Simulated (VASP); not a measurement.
Ni:

```
Ni
1.0
     3.95407    0.00000    0.00000
    -1.97704    3.42433    0.00000
     0.00000    0.00000    2.42385
Ni
3
Direct
  0.00000 0.00000 0.00000
  0.33333 0.66667 0.50000
  0.66667 0.33333 0.50000
```

| Item | Value |
| --- | --- |
| Program | VASP 6.6.1 |
| Task | relaxation of cell and atoms |
| Functional | BLYP |
| Potentials or basis | VASP PAW PBE potentials, release 64 (Ni) |
| Cutoff | 600 eV |
| k mesh | 9 × 9 × 13 |
| Occupations | fermi-dirac, width 0.1 eV |
| Spin | no spin polarisation |

At the start: pressure 11.8 GPa; volume 10.94 Å³/atom.

Task: How do energy, volume and symmetry change on relaxing?

Result: Over 6 steps the energy falls by 26.8 meV/atom and the volume is 11.63 Å³/atom (+6.3 %); space group P6/mmm (No. 191, to 0.05 Å).

Step by step:
```
step  energy change (eV)  largest force (eV/Å)  pressure (GPa)  volume (Å³)
   1              0.0000                0.0000           11.84        32.82
   2             -0.0348                0.0000           -7.47        36.81
   3             -0.0794                0.0000           -0.27        35.00
   4             -0.0794                0.0000           -0.13        34.95
   5             -0.0805                0.0000            0.04        34.90
   6             -0.0805                0.0000            0.09        34.89
```

Final structure:
```
Ni
1.0
     4.06123    0.00000    0.00000
    -2.03062    3.51713    0.00000
     0.00000    0.00000    2.44232
Ni
3
Direct
  0.00000 0.00000 0.00000
  0.33333 0.66667 0.50000
  0.66667 0.33333 0.50000
```

Caveat: the PAW data sets were made with another functional, which shifts forces and pressure a little; the run has no spin polarisation.

The BLYP cell relaxation behind this (3 atoms in its input) took 2.3 min of wall time on one MPI rank of Intel Xeon 6975P-C (Granite Rapids). Command: `mpirun -np 1 vasp_std > vasp.out`. The host was shared with other jobs, which can slow a run.
